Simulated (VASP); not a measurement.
# Zr (P6_3/mmc) in VASP: single point with PBE

Aim: the single point of Zr with PBE.

Program: VASP 6.6.1. These are calculated values, not measurements. Logs are shortened: lines on timing, memory, paths and dates and some standing lists are left out, and cuts for length are marked.

## Step 1: The cell of the first run

Symmetry: P6_3/mmc, No. 194, hexagonal system. The conventional cell has a = 3.232 Å, b = 3.232 Å, c = 5.147 Å, α = 90.00°, β = 90.00°, γ = 120.00°. Within 4.2 Å of Zr (site symmetry -6m2) lie 12 Zr at 3.18 to 3.23 Å.

## Step 2: Single point, PBE

The input, INCAR:

```
SYSTEM = Zr
  PREC = Accurate
  ENCUT = 500
  EDIFF = 1E-6
  ISMEAR = -1
  SIGMA = 0.05
  LREAL = .False.
  LASPH = .True.
  NELM = 120
  ALGO = Normal
  ISIF = 2
  LWAVE = .False.
  LCHARG = .True.
  GGA = PE
  LELF = .True.
  LVHAR = .True.
  NBANDS = 19
  GGA_COMPAT = .False.
```

The input, KPOINTS:

```
Automatic mesh
0
Gamma
  9 9 5
  0 0 0
```

The input, POSCAR:

```
Zr
1.0
    3.2320000000      0.0000000000      0.0000000000
   -1.6160000000      2.7989940000      0.0000000000
    0.0000000000      0.0000000000      5.1470000000
Zr
2
Direct
    0.3333333333      0.6666666667      0.2500000000
    0.6666666667      0.3333333333      0.7500000000
```

Potentials or basis: VASP PAW PBE potentials, release 64 (Zr_sv).

Launch:

```sh
cat potpaw_PBE.64/Zr_sv/POTCAR > POTCAR
mpirun -np 1 vasp_std > vasp.out
```

OUTCAR:

```text
SYSTEM = Zr
   PREC = Accurate
   ENCUT = 500
   EDIFF = 1E-6
   ISMEAR = -1
   LREAL = .False.
   LASPH = .True.
   NELM = 120
   ISIF = 2
   GGA = PE

 ion  position               nearest neighbor table
   1  0.333  0.667  0.250-   2 3.18   2 3.18   2 3.18   2 3.18   2 3.18   2 3.18
   2  0.667  0.333  0.750-   1 3.18   1 3.18   1 3.18   1 3.18   1 3.18   1 3.18

  LATTYP: Found a hexagonal cell.
 ALAT       =     3.2320000000
 C/A-ratio  =     1.5925123762

  Lattice vectors:

 A1 = (   3.2320000000,   0.0000000000,   0.0000000000)
 A2 = (  -1.6160000000,   2.7989940000,   0.0000000000)
 A3 = (   0.0000000000,   0.0000000000,   5.1470000000)

Analysis of symmetry for initial positions (statically):
=====================================================================
 Subroutine PRICEL returns:
 Original cell was already a primitive cell.

 Routine SETGRP: Setting up the symmetry group for a
 hexagonal supercell.

 Subroutine GETGRP returns: Found 24 space group operations
 (whereof 12 operations were pure point group operations)
 out of a pool of 24 trial point group operations.

The static configuration has the point symmetry D_3d.
 The point group associated with its full space group is D_6h.

Analysis of symmetry for dynamics (positions and initial velocities):
=====================================================================
 Subroutine PRICEL returns:
 Original cell was already a primitive cell.

 Routine SETGRP: Setting up the symmetry group for a
 hexagonal supercell.

 Subroutine GETGRP returns: Found 24 space group operations
 (whereof 12 operations were pure point group operations)
 out of a pool of 24 trial point group operations.

The dynamic configuration has the point symmetry D_3d.
 The point group associated with its full space group is D_6h.

 Subroutine INISYM returns: Found 24 space group operations
 (whereof 12 operations are pure point group operations),
 and found     1 'primitive' translations

----------------------------------------------------------------------------------------

                                     Primitive cell

  volume of cell :      46.5616

  direct lattice vectors                    reciprocal lattice vectors
     3.232000000  0.000000000  0.000000000     0.309405941  0.178635610  0.000000000
    -1.616000000  2.798994000  0.000000000     0.000000000  0.357271220  0.000000000
     0.000000000  0.000000000  5.147000000     0.000000000  0.000000000  0.194287935

  length of vectors
     3.232000000  3.231999909  5.147000000     0.357271210  0.357271220  0.194287935

  position of ions in fractional coordinates (direct lattice)
     0.333333333  0.666666667  0.250000000
     0.666666667  0.333333333  0.750000000

  ion indices of the primitive-cell ions
   primitive index   ion index
                 1           1
                 2           2

----------------------------------------------------------------------------------------

 KPOINTS: Automatic mesh

Automatic generation of k-mesh.
 Grid dimensions read from file:
 generate k-points for:    9    9    5

 Generating k-lattice:

  Cartesian coordinates                     Fractional coordinates (reciprocal lattice)
     0.034378438  0.019848401  0.000000000     0.111111111  0.000000000  0.000000000
     0.000000000  0.039696802  0.000000000     0.000000000  0.111111111  0.000000000
     0.000000000  0.000000000  0.038857587     0.000000000  0.000000000  0.200000000

  Length of vectors
     0.039696801  0.039696802  0.038857587

  Shift w.r.t. Gamma in fractional coordinates (k-lattice)
     0.000000000  0.000000000  0.000000000

 Subroutine IBZKPT returns following result:
 ===========================================

 Found     36 irreducible k-points:

 Following reciprocal coordinates:
            Coordinates               Weight
  0.000000  0.000000  0.000000      1.000000
  0.111111  0.000000  0.000000      6.000000
  0.222222 -0.000000  0.000000      6.000000
  0.333333  0.000000  0.000000      6.000000
  0.444444 -0.000000  0.000000      6.000000
  0.111111  0.111111  0.000000      6.000000
[... 16 lines left out ...]
  0.333333  0.222222  0.200000     24.000000
  0.333333  0.333333  0.200000      4.000000
 [... further k-points ...]
   k-points           NKPTS =     36   k-points in BZ     NKDIM =     36   number of bands    NBANDS=     19
   number of dos      NEDOS =    301   number of ions     NIONS =      2
   total plane-waves  NPLWV =  23040
   dimension x,y,z NGX =    24 NGY =   24 NGZ =   40
   dimension x,y,z NGXF=    48 NGYF=   48 NGZF=   80
   ions per type =               2
   NGX,Y,Z   is equivalent  to a cutoff of  12.34, 12.34, 12.92 a.u.
   NGXF,Y,Z  is equivalent  to a cutoff of  24.69, 24.69, 25.84 a.u.
 SYSTEM =  Zr
   PREC   = accura    normal or accurate (medium, high low for compatibility)
   ISTART =      0    job   : 0-new  1-cont  2-samecut
   ICHARG =      2    charge: 1-file 2-atom 10-const
   ISPIN  =      1    spin polarized calculation?
   LNONCOLLINEAR =      F non collinear calculations
   LSORBIT =      F    spin-orbit coupling
   LASPH  =      T    aspherical Exc in radial PAW
   ENCUT  =  500.0 eV  36.75 Ry    6.06 a.u.   5.89  5.89  9.38*2*pi/ulx,y,z
   NELM   =    120;   NELMIN=  2; NELMDL= -5     # of ELM steps
   EDIFF  = 0.1E-05   stopping-criterion for ELM
   LREAL  =      F    real-space projection
   EDIFFG = 0.1E-04   stopping-criterion for IOM
   NSW    =      0    number of steps for IOM
   IBRION =     -1    ionic relax: 0-MD 1-quasi-New 2-CG
   NFREE  =      0    steps in history (QN), initial steepest desc. (CG)
   ISIF   =      2    stress and relaxation
   ISYM   =      2    0-nonsym 1-usesym 2-fastsym
   POTIM  = 0.5000    time-step for ionic-motion
   TEBEG  =    0.0;   TEEND  =   0.0 temperature during run
   PSTRESS=    0.0 pullay stress
   NELECT =      24.0000    total number of electrons
   NUPDOWN=      -1.0000    fix difference up-down
   EMIN   =  10.00;   EMAX   =-10.00  energy-range for DOS
   EFERMI =   0.00;   METHOD = LEGACY
   ISMEAR =    -1;   SIGMA  =   0.05  broadening in eV -4-tet -1-fermi 0-gaus
   EFERMI_NEDOS =   21; number of points for ismear=-14 and -15
   IALGO  =     38    algorithm
   IMIX   =      4    mixing-type and parameters
     AMIX     =   0.40;   BMIX     =  1.00
     AMIX_MAG =   1.60;   BMIX_MAG =  1.00
  volume/ion in A,a.u.               =      23.28       157.11
  Fermi-wavevector in a.u.,A,eV,Ry     =   1.312611  2.480475 23.442130  1.722948
  Thomas-Fermi vector in A             =   2.442991
   LORBIT       =      0    0 simple, 1 ext, 2 COOP (PROOUT), +10 PAW based schemes
   GGA     = PE    functional components
   LHFCALC =     F    Hartree Fock is set to
   AEXX    =    0.0000 exact exchange contribution
   IVDW    =     0    specifies the selected vdW correction
   LEPSILON=     F    determine dielectric tensor
   LRPA    =     F    only Hartree local field effects (RPA)
 non-spin polarized calculation
  energy-cutoff  :      500.00
  volume of cell :       46.56
 maximum number of plane-waves:      1192
 NGX is ok and might be reduce to    24

 number of electron      24.0000000 magnetization

 Free energy of the ion-electron system (eV)
  ---------------------------------------------------
  ext. energy  EPLUGINS =         0.00000000
  ---------------------------------------------------
  free energy    TOTEN  =       -17.05361923 eV

  energy without entropy =      -17.03737985  energy(sigma->0) =      -17.04549954

 E-fermi :   9.0078     XC(G=0): -11.0823

 val. band max:        8.9825049049   @ k =   0.3333   0.3333   0.4000
 cond. band min:       9.0164510471   @ k =   0.0000   0.0000   0.4000
 fundamental gap:      0.0339461423
 Fermi energy:         9.0077896599

 k-point     1 :       0.0000    0.0000    0.0000
  band No.  band energies     occupation
      1     -39.8463      2.00000
      2     -39.6918      2.00000
      3     -18.3695      2.00000
      4     -17.4994      2.00000
      5     -17.4994      2.00000
      6     -17.3630      2.00000
[... 11 lines left out ...]
     18      11.1285      0.00000
     19      13.4245      0.00000

 k-point     2 :       0.1111    0.0000    0.0000
  band No.  band energies     occupation
      1     -39.8325      2.00000
      2     -39.6862      2.00000
      3     -18.3321      2.00000
      4     -17.5810      2.00000
      5     -17.5261      2.00000
      6     -17.4422      2.00000
[... 11 lines left out ...]
     18      10.8476      0.00000
     19      13.6285      0.00000

 k-point     3 :       0.2222   -0.0000    0.0000
  band No.  band energies     occupation
      1     -39.7962      2.00000
      2     -39.6732      2.00000
      3     -18.2291      2.00000
      4     -17.7873      2.00000
      5     -17.6464      2.00000
      6     -17.5900      2.00000
[... 11 lines left out ...]
     18      11.6906      0.00000
     19      13.9657      0.00000

 k-point     4 :       0.3333    0.0000    0.0000
  band No.  band energies     occupation
      1     -39.7510      2.00000
      2     -39.6619      2.00000
      3     -18.0873      2.00000
      4     -18.0206      2.00000
      5     -17.8649      2.00000
      6     -17.6586      2.00000
[... 11 lines left out ...]
     18      12.8916      0.00000
     19      14.1888      0.00000

 k-point     5 :       0.4444   -0.0000    0.0000
  band No.  band energies     occupation
      1     -39.7162      2.00000
      2     -39.6596      2.00000
      3     -18.1712      2.00000
      4     -18.0013      2.00000
      5     -17.9603      2.00000
      6     -17.7017      2.00000
[... 11 lines left out ...]
     18      14.2296      0.00000
     19      14.2813      0.00000
[... 334 lines left out ...]
      2     -39.6649      2.00000
      3     -18.2233      2.00000
      4     -18.0776      2.00000
      5     -17.8395      2.00000
      6     -17.7045      2.00000
[... 11 lines left out ...]
     18      14.0924      0.00000
     19      14.9055      0.00000

 k-point    22 :       0.2222    0.2222    0.2000
  band No.  band energies     occupation
      1     -39.7221      2.00000
      2     -39.6659      2.00000
      3     -18.1129      2.00000
      4     -18.0258      2.00000
      5     -17.8077      2.00000
      6     -17.7549      2.00000
[... 11 lines left out ...]
     18      13.6411      0.00000
     19      14.5454      0.00000

 k-point    23 :       0.3333    0.2222    0.2000
  band No.  band energies     occupation
      1     -39.6939      2.00000
      2     -39.6656      2.00000
      3     -18.1343      2.00000
      4     -18.0458      2.00000
      5     -17.8896      2.00000
      6     -17.7379      2.00000
[... 11 lines left out ...]
     18      14.0470      0.00000
     19      15.4569      0.00000

 k-point    24 :       0.3333    0.3333    0.2000
  band No.  band energies     occupation
      1     -39.6748      2.00000
      2     -39.6748      2.00000
      3     -18.0305      2.00000
      4     -18.0230      2.00000
      5     -18.0230      2.00000
      6     -17.7705      2.00000
[... 11 lines left out ...]
     18      13.3899      0.00000
     19      15.7079      0.00000

 [... further k-points ...]
[... 5 lines left out ...]
  --------------------------------------------------------------------------------------
  -------------------------------------------------------------------------------------
  Total        0.0700522      0.0700522      0.3248869      0.0000000      0.0000000      0.0000000
  in kB        2.4104871      2.4104870     11.1793161      0.0000000      0.0000000      0.0000000
  external PRESSURE =       5.3334301 kB  Pullay stress =       0.0000000 kB

 VOLUME and BASIS-vectors are now :
 -----------------------------------------------------------------------------
  energy-cutoff  :      500.00
  volume of cell :       46.56
      direct lattice vectors                 reciprocal lattice vectors
     3.232000000  0.000000000  0.000000000     0.309405941  0.178635610  0.000000000
    -1.616000000  2.798994000  0.000000000     0.000000000  0.357271220  0.000000000
     0.000000000  0.000000000  5.147000000     0.000000000  0.000000000  0.194287935

 POSITION                                       TOTAL-FORCE (eV/Angst)
 -----------------------------------------------------------------------------------
     -0.00000      1.86600      1.28675         0.000000      0.000000      0.000000
      1.61600      0.93300      3.86025        -0.000000     -0.000000      0.000000
 -----------------------------------------------------------------------------------
    total drift:                               -0.000000      0.000000     -0.000000

  FREE ENERGIE OF THE ION-ELECTRON SYSTEM (eV)
  ---------------------------------------------------
  free  energy   TOTEN  =       -17.0536192340 eV

  energy  without entropy=      -17.0373798461  energy(sigma->0) =      -17.04549954
```

It took 19 s on 1 thread of Intel Xeon (Emerald Rapids), shared host; peak memory 0.17 GiB.

Results:

| Property | Result |
| --- | --- |
| Free energy | -17.0536 eV |
| Pressure | 0.5 GPa |
| Band gap on the k mesh | zero (bands 12 and 13 overlap by 1.12 eV) |

The gap in the log of VASP goes by the Fermi energy; the results here count the filled bands.